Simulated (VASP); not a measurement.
# ScAlN2 (P4/mmm) in VASP: further runs

ScAlN2 is run at these levels: HSE06, PBE, LDA; tasks: single point.

Everything below comes from runs of VASP 6.6.1. Logs are shortened: lines on timing, memory, paths and dates and some standing lists are left out, and cuts for length are marked.

### 1 The cell of the first run

It takes space group P4/mmm (No. 123, tetragonal). The conventional cell has a = 3.045 Å, b = 3.045 Å, c = 4.319 Å, α = 90.00°, β = 90.00°, γ = 90.00°. Sc (site symmetry 4/mmm) has 6 N at 2.15 to 2.16 Å within 2.8 Å. N (site symmetry 4/mmm) has 4 Al at 2.15 Å and 2 Sc at 2.16 Å within 2.8 Å. N (site symmetry 4/mmm) has 4 Sc at 2.15 Å and 2 Al at 2.16 Å within 2.8 Å. Within 2.8 Å of Al (site symmetry 4/mmm) lie 6 N at 2.15 to 2.16 Å.

### 2 Single point, HSE06

Input file POSCAR:

```
ScAlN2
1.0
    3.0446085440      0.0000000000      0.0000000000
    0.0000000000      3.0446085440      0.0000000000
    0.0000000000      0.0000000000      4.3189807810
Sc N Al
1 2 1
Direct
    0.0000000000      0.0000000000      0.0000000000
    0.0000000000      0.0000000000      0.5000000000
    0.5000000000      0.5000000000      0.0000000000
    0.5000000000      0.5000000000      0.5000000000
```

Input file INCAR.step1:

```
SYSTEM = ScAlN2
PREC     = Accurate       ! precision mode
ENCUT    = 520            ! plane-wave cutoff, eV
EDIFF    = 1E-5           ! SCF threshold, eV
ISMEAR   = 0              ! smearing method
SIGMA    = 0.01           ! smearing width, eV
LREAL    = .False.        ! projectors in reciprocal space
LASPH    = .True.         ! aspherical terms in the spheres
NELM     = 60             ! most SCF steps
ALGO     = Normal         ! electronic algorithm
ISIF     = 2              ! what is computed and relaxed
LWAVE    = .True.         ! write WAVECAR
GGA      = PE             ! functional
NBANDS   = 20             ! bands
```

Input file INCAR.step2:

```
SYSTEM = ScAlN2
PREC     = Accurate       ! precision mode
ENCUT    = 520            ! plane-wave cutoff, eV
EDIFF    = 1E-6           ! SCF threshold, eV
ISMEAR   = 0              ! smearing method
SIGMA    = 0.01           ! smearing width, eV
LREAL    = .False.        ! projectors in reciprocal space
LASPH    = .True.         ! aspherical terms in the spheres
NELM     = 60             ! most SCF steps
ALGO     = Normal         ! electronic algorithm
ISIF     = 2              ! what is computed and relaxed
LWAVE    = .False.        ! write WAVECAR
LCHARG   = .True.         ! write CHGCAR
GGA      = PE             ! functional
LHFCALC  = .True.         ! exact exchange
HFSCREEN = 0.2079         ! screening, 1/A
PRECFOCK = Normal       
LELF     = .True.         ! ELF
LVHAR    = .True.       
ISTART   = 1            
NBANDS   = 20             ! bands
```

Input file KPOINTS:

```
Automatic mesh
0
Gamma
  4 4 4
  0 0 0
```

Potentials or basis: VASP PAW PBE potentials, release 64 (Sc_sv, N, Al).

Run with:

```bash
> cat potpaw_PBE.64/Sc_sv/POTCAR potpaw_PBE.64/N/POTCAR potpaw_PBE.64/Al/POTCAR > POTCAR
> cp INCAR.step1 INCAR
> mpirun -np 1 vasp_std > vasp.out
> cp INCAR.step2 INCAR
> mpirun -np 1 vasp_std > vasp.out
```

OUTCAR:

```text
SYSTEM = ScAlN2
   PREC = Accurate
   ENCUT = 520
   EDIFF = 1E-6
   ISMEAR = 0
   LREAL = .False.
   LASPH = .True.
   NELM = 60
   ISIF = 2
   GGA = PE
   LHFCALC = .True.
   HFSCREEN = 0.2079
   PRECFOCK = Normal
   ISTART = 1

 ion  position               nearest neighbor table
   1  0.000  0.000  0.000-   3 2.15   3 2.15   3 2.15   3 2.15   2 2.16   2 2.16   4 3.05   4 3.05
                             4 3.05   4 3.05   4 3.05   4 3.05   4 3.05   4 3.05
   2  0.000  0.000  0.500-   4 2.15   4 2.15   4 2.15   4 2.15   1 2.16   1 2.16
   3  0.500  0.500  0.000-   1 2.15   1 2.15   1 2.15   1 2.15   4 2.16   4 2.16
   4  0.500  0.500  0.500-   2 2.15   2 2.15   2 2.15   2 2.15   3 2.16   3 2.16   1 3.05   1 3.05
                             1 3.05   1 3.05   1 3.05   1 3.05   1 3.05   1 3.05

  LATTYP: Found a simple tetragonal cell.
 ALAT       =     3.0446085440
 C/A-ratio  =     1.4185668596

  Lattice vectors:

 A1 = (   3.0446085440,   0.0000000000,   0.0000000000)
 A2 = (   0.0000000000,   3.0446085440,   0.0000000000)
 A3 = (   0.0000000000,   0.0000000000,   4.3189807810)

Analysis of symmetry for initial positions (statically):
=====================================================================
 Subroutine PRICEL returns:
 Original cell was already a primitive cell.

 Routine SETGRP: Setting up the symmetry group for a
 simple tetragonal supercell.

 Subroutine GETGRP returns: Found 16 space group operations
 (whereof 16 operations were pure point group operations)
 out of a pool of 16 trial point group operations.

The static configuration has the point symmetry D_4h.

Analysis of symmetry for dynamics (positions and initial velocities):
=====================================================================
 Subroutine PRICEL returns:
 Original cell was already a primitive cell.

 Routine SETGRP: Setting up the symmetry group for a
 simple tetragonal supercell.

 Subroutine GETGRP returns: Found 16 space group operations
 (whereof 16 operations were pure point group operations)
 out of a pool of 16 trial point group operations.

The dynamic configuration has the point symmetry D_4h.

 Subroutine INISYM returns: Found 16 space group operations
 (whereof 16 operations are pure point group operations),
 and found     1 'primitive' translations

----------------------------------------------------------------------------------------

                                     Primitive cell

  volume of cell :      40.0354

  direct lattice vectors                    reciprocal lattice vectors
     3.044608544  0.000000000  0.000000000     0.328449449  0.000000000  0.000000000
     0.000000000  3.044608544  0.000000000     0.000000000  0.328449449  0.000000000
     0.000000000  0.000000000  4.318980781     0.000000000  0.000000000  0.231536108

  length of vectors
     3.044608544  3.044608544  4.318980781     0.328449449  0.328449449  0.231536108

  position of ions in fractional coordinates (direct lattice)
     0.000000000  0.000000000  0.000000000
     0.000000000  0.000000000  0.500000000
     0.500000000  0.500000000  0.000000000
     0.500000000  0.500000000  0.500000000

  ion indices of the primitive-cell ions
   primitive index   ion index
                 1           1
                 2           2
                 3           3
                 4           4

----------------------------------------------------------------------------------------

 KPOINTS: Automatic mesh

Automatic generation of k-mesh.
 Grid dimensions read from file:
 generate k-points for:    4    4    4

 Generating k-lattice:

  Cartesian coordinates                     Fractional coordinates (reciprocal lattice)
     0.082112362  0.000000000  0.000000000     0.250000000  0.000000000  0.000000000
     0.000000000  0.082112362  0.000000000     0.000000000  0.250000000  0.000000000
     0.000000000  0.000000000  0.057884027     0.000000000  0.000000000  0.250000000

  Length of vectors
     0.082112362  0.082112362  0.057884027

  Shift w.r.t. Gamma in fractional coordinates (k-lattice)
     0.000000000  0.000000000  0.000000000

 Subroutine IBZKPT returns following result:
 ===========================================

 Found     18 irreducible k-points:

 Following reciprocal coordinates:
            Coordinates               Weight
  0.000000  0.000000  0.000000      1.000000
  0.250000  0.000000  0.000000      4.000000
  0.500000  0.000000  0.000000      2.000000
  0.250000  0.250000  0.000000      4.000000
  0.500000  0.250000  0.000000      4.000000
  0.500000  0.500000  0.000000      1.000000
[... 10 lines left out ...]
  0.500000  0.250000  0.500000      4.000000
  0.500000  0.500000  0.500000      1.000000
   k-points           NKPTS =     18   k-points in BZ     NKDIM =     64   number of bands    NBANDS=     20
   number of dos      NEDOS =    301   number of ions     NIONS =      4
   total plane-waves  NPLWV =  18432
   dimension x,y,z NGX =    24 NGY =   24 NGZ =   32
   dimension x,y,z NGXF=    48 NGYF=   48 NGZF=   64
   ions per type =               1   2   1
   NGX,Y,Z   is equivalent  to a cutoff of  13.10, 13.10, 12.32 a.u.
   NGXF,Y,Z  is equivalent  to a cutoff of  26.21, 26.21, 24.63 a.u.
 SYSTEM =  ScAlN2
   PREC   = accura    normal or accurate (medium, high low for compatibility)
   ISTART =      1    job   : 0-new  1-cont  2-samecut
   ICHARG =      0    charge: 1-file 2-atom 10-const
   ISPIN  =      1    spin polarized calculation?
   LNONCOLLINEAR =      F non collinear calculations
   LSORBIT =      F    spin-orbit coupling
   LASPH  =      T    aspherical Exc in radial PAW
   ENCUT  =  520.0 eV  38.22 Ry    6.18 a.u.   5.66  5.66  8.03*2*pi/ulx,y,z
   NELM   =     60;   NELMIN=  2; NELMDL=  0     # of ELM steps
   EDIFF  = 0.1E-05   stopping-criterion for ELM
   LREAL  =      F    real-space projection
   EDIFFG = 0.1E-04   stopping-criterion for IOM
   NSW    =      0    number of steps for IOM
   IBRION =     -1    ionic relax: 0-MD 1-quasi-New 2-CG
   NFREE  =      0    steps in history (QN), initial steepest desc. (CG)
   ISIF   =      2    stress and relaxation
   ISYM   =      3    0-nonsym 1-usesym 2-fastsym
   POTIM  = 0.5000    time-step for ionic-motion
   TEBEG  =    0.0;   TEEND  =   0.0 temperature during run
   PSTRESS=    0.0 pullay stress
   NELECT =      24.0000    total number of electrons
   NUPDOWN=      -1.0000    fix difference up-down
   EMIN   =  10.00;   EMAX   =-10.00  energy-range for DOS
   EFERMI =   0.00;   METHOD = LEGACY
   ISMEAR =     0;   SIGMA  =   0.01  broadening in eV -4-tet -1-fermi 0-gaus
   EFERMI_NEDOS =   21; number of points for ismear=-14 and -15
   IALGO  =     38    algorithm
   IMIX   =      1    mixing-type and parameters
     AMIX     =   0.40;   BMIX     =  1.00
     AMIX_MAG =   1.60;   BMIX_MAG =  1.00
  volume/ion in A,a.u.               =      10.01        67.54
  Fermi-wavevector in a.u.,A,eV,Ry     =   1.380375  2.608531 25.925030  1.905436
  Thomas-Fermi vector in A             =   2.505258
   LORBIT       =      0    0 simple, 1 ext, 2 COOP (PROOUT), +10 PAW based schemes
   GGA     = PE    functional components
   LHFCALC =     T    Hartree Fock is set to
   PRECFOCK=normal    Normal, Fast or Accurate (Low or Medium for compatibility)
   ENCUT4O =  -1.0   cutoff for four orbital integrals eV
   NKREDX  =     1    reduce k-point grid by
   NKREDY  =     1    reduce k-point grid by
   NKREDZ  =     1    reduce k-point grid by
   AEXX    =    0.2500 exact exchange contribution
   HFSCREEN=    0.2079 screening length (either q_TF or 0.3 A-1)
   HFSCREENC=   0.2079 screening length for correlation (either q_TF or 0.3 A-1)
   ENCUTFOCK=  -1.0 apply spherical cutoff to Coloumb kernel
   IVDW    =     0    specifies the selected vdW correction
   LEPSILON=     F    determine dielectric tensor
   LRPA    =     F    only Hartree local field effects (RPA)
 non-spin polarized calculation
 Gauss-broadening in eV      SIGMA  =   0.01
  energy-cutoff  :      520.00
  volume of cell :       40.04
 maximum number of plane-waves:      1092
 NGX is ok and might be reduce to    24
  NGX = 18; NGY = 18; NGZ = 28

 number of electron      24.0000009 magnetization

 Free energy of the ion-electron system (eV)
  ---------------------------------------------------
  ext. energy  EPLUGINS =         0.00000000
  ---------------------------------------------------
  free energy    TOTEN  =       -38.14681866 eV

  energy without entropy =      -38.14681866  energy(sigma->0) =      -38.14681866

 E-fermi :   6.9662     XC(G=0):  -9.8430

 val. band max:        6.8411827615   @ k =   0.0000   0.0000   0.0000
 cond. band min:       8.6696072125   @ k =   0.0000   0.0000   0.0000
 fundamental gap:      1.8284244509
 Fermi energy:         6.9662382402

 k-point     1 :       0.0000    0.0000    0.0000
  band No.  band energies     occupation
      1     -44.5997      2.00000
      2     -21.8452      2.00000
      3     -21.5486      2.00000
      4     -21.5486      2.00000
      5     -10.4440      2.00000
      6      -7.8851      2.00000
[... 12 lines left out ...]
     19      16.1617      0.00000
     20      18.3924      0.00000

 k-point     2 :       0.2500    0.0000    0.0000
  band No.  band energies     occupation
      1     -44.5701      2.00000
      2     -21.8907      2.00000
      3     -21.8090      2.00000
      4     -21.5026      2.00000
      5      -9.6801      2.00000
      6      -7.5062      2.00000
[... 12 lines left out ...]
     19      17.4881      0.00000
     20      19.3497      0.00000
[... 327 lines left out ...]
      3     -21.8088      2.00000
      4     -21.7311      2.00000
      5      -7.6511      2.00000
      6      -7.5063      2.00000
[... 12 lines left out ...]
     19      16.8421      0.00000
     20      17.1646      0.00000

 k-point    18 :       0.5000    0.5000    0.5000
  band No.  band energies     occupation
      1     -44.4838      2.00000
      2     -21.9985      2.00000
      3     -21.9985      2.00000
      4     -21.7768      2.00000
      5      -8.1236      2.00000
      6      -7.0170      2.00000
[... 12 lines left out ...]
     19      17.6843      0.00000
     20      17.6925      0.00000

------------------------ aborting loop because EDIFF is reached ----------------------------------------

  FORCE on cell =-STRESS in cart. coord.  units (eV):
  Direction    XX          YY          ZZ          XY          YZ          ZX
  --------------------------------------------------------------------------------------
  -------------------------------------------------------------------------------------
  Total        0.0439135      0.0439135     -0.2904786      0.0000000     -0.0000000      0.0000000
  in kB        1.7573740      1.7573740    -11.6246654      0.0000000     -0.0000000      0.0000000
  external PRESSURE =      -2.7033058 kB  Pullay stress =       0.0000000 kB

 VOLUME and BASIS-vectors are now :
 -----------------------------------------------------------------------------
  energy-cutoff  :      520.00
  volume of cell :       40.04
      direct lattice vectors                 reciprocal lattice vectors
     3.044608544  0.000000000  0.000000000     0.328449449  0.000000000  0.000000000
     0.000000000  3.044608544  0.000000000     0.000000000  0.328449449  0.000000000
     0.000000000  0.000000000  4.318980781     0.000000000  0.000000000  0.231536108

 POSITION                                       TOTAL-FORCE (eV/Angst)
 -----------------------------------------------------------------------------------
      0.00000      0.00000      0.00000         0.000000      0.000000      0.000000
      0.00000      0.00000      2.15949         0.000000      0.000000      0.000000
      1.52230      1.52230      0.00000         0.000000      0.000000      0.000000
      1.52230      1.52230      2.15949         0.000000      0.000000      0.000000
 -----------------------------------------------------------------------------------
    total drift:                                0.000007     -0.000004      0.000012

  FREE ENERGIE OF THE ION-ELECTRON SYSTEM (eV)
  ---------------------------------------------------
  free  energy   TOTEN  =       -38.1468186553 eV

  energy  without entropy=      -38.1468186553  energy(sigma->0) =      -38.14681866
```

Wall time 38 min (1 thread of AMD EPYC 7R43 (Zen 3), shared host); peak memory 0.24 GiB.

Results:

* Free energy: -38.1468 eV
* Pressure: -0.3 GPa
* Band gap on the k mesh: 1.83 eV, direct

Stress tensor (GPa, compression positive):
```
 0.18  0.00  0.00
 0.00  0.18  0.00
 0.00  0.00 -1.16
```

Levels at points of the mesh, in eV from the valence-band top:
```
           k point  band 9  band 10  band 11  band 12  band 13  band 14  band 15  band 16
(0.00, 0.00, 0.00)   -2.30    -0.05     0.00     0.00     1.83     3.59     5.49     5.49
(0.50, 0.00, 0.00)   -4.84    -3.19    -1.97    -1.29     6.17     6.36     6.97     8.08
(0.50, 0.50, 0.00)   -3.17    -1.45    -1.45    -0.98     2.41     2.41     3.29     7.38
(0.00, 0.00, 0.50)   -2.34    -2.34    -0.57    -0.57     2.15     6.13     6.72     7.06
(0.50, 0.00, 0.50)   -3.27    -3.14    -1.67    -1.47     6.03     6.86     6.97     7.28
(0.50, 0.50, 0.50)   -4.36    -3.21    -2.60    -2.60     5.52     5.52     7.03     8.16
```

Caveat: the k points lie up to 0.52 Å⁻¹ apart; the PAW data sets were made with another functional, which shifts forces and pressure a little. A k mesh can miss the band edges.

(Continued in part 2 of 2.)
